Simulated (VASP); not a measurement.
Here is a VASP 6.6.1 calculation.

Contents of INCAR:

```
  PREC = Accurate
  ENCUT = 500
  EDIFF = 1E-6
  ISMEAR = -1
  SIGMA = 0.05
  LREAL = False
  LASPH = True
  NELM = 120
  ALGO = Normal
  ISIF = 2
  LWAVE = False
  LCHARG = False
  GGA = PS
  NBANDS = 18
  GGA_COMPAT = False
```

KPOINTS

```
regular mesh
0
Gamma
  7 7 7
```

POSCAR

```
Al3Pd
1.0
    3.9038643500      0.0000000000      0.0000000000
    0.0000000000      3.9038643500      0.0000000000
    0.0000000000      0.0000000000      3.9038643500
Pd Al
1 3
Direct
    0.0000000000      0.0000000000      0.0000000000
    0.5000000000      0.5000000000      0.0000000000
    0.5000000000      0.0000000000      0.5000000000
    0.0000000000      0.5000000000      0.5000000000
```

Potentials or basis: VASP PAW PBE potentials, release 64 (Pd, Al).

Launch:

```bash
$ cat potpaw_PBE.64/Pd/POTCAR potpaw_PBE.64/Al/POTCAR > POTCAR
$ mpirun -np 1 vasp_std > vasp.out
```

Question: What does it give for the band gap on the k mesh?

Answer: Zero (an odd number of electrons rules out a gap without spin polarisation).

Question: Predict the pressure.

Answer: 2.1 GPa.

Caveat: the PAW data sets were made with another functional, which shifts forces and pressure a little.

Time and hardware: the PBEsol single point behind this (4 atoms in its input) took 30 s of wall time on one MPI rank of Intel Xeon 8481C. The host was shared, so the time is rough.
